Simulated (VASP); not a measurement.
GaP, 4 atoms in the cell. Symmetry: F-43m, No. 216, cubic system. The conventional cell has a = 5.505 Å, b = 5.505 Å, c = 5.505 Å, α = 90.00°, β = 90.00°, γ = 90.00°. Ga (site symmetry -43m) has 4 P at 2.38 Å within 3.1 Å. P (site symmetry -43m) has 4 Ga at 2.38 Å within 3.1 Å. 

- Program: VASP 6.6.1
- Task: single point
- Functional: PBE
- Potentials or basis: VASP PAW PBE potentials, release 64 (Ga_d, P)
- Cutoff: 520 eV
- k mesh: 12 × 12 × 8
- Occupations: gaussian, width 0.05 eV
- Spin: no spin polarisation
- Dipole correction: no
- Further INCAR settings: ALGO = Normal; EDIFF = 1e-07; NBANDS = 26; ISYM = 0

Potentials or basis: VASP PAW PBE potentials, release 64 (Ga_d, P).

Command:

```sh
$ cat potpaw_PBE.64/Ga_d/POTCAR potpaw_PBE.64/P/POTCAR > POTCAR
$ mpirun -np 1 vasp_std > vasp.out
```

Hardware: 1 thread of Oxide Virtual Turin-like Processor (shared host).

Question: How long does it take, and how much memory?

Answer: It took 30 min on 1 thread of Oxide Virtual Turin-like Processor (shared host), peak memory 0.98 GiB. Counts: scf iterations 15, k points 580.
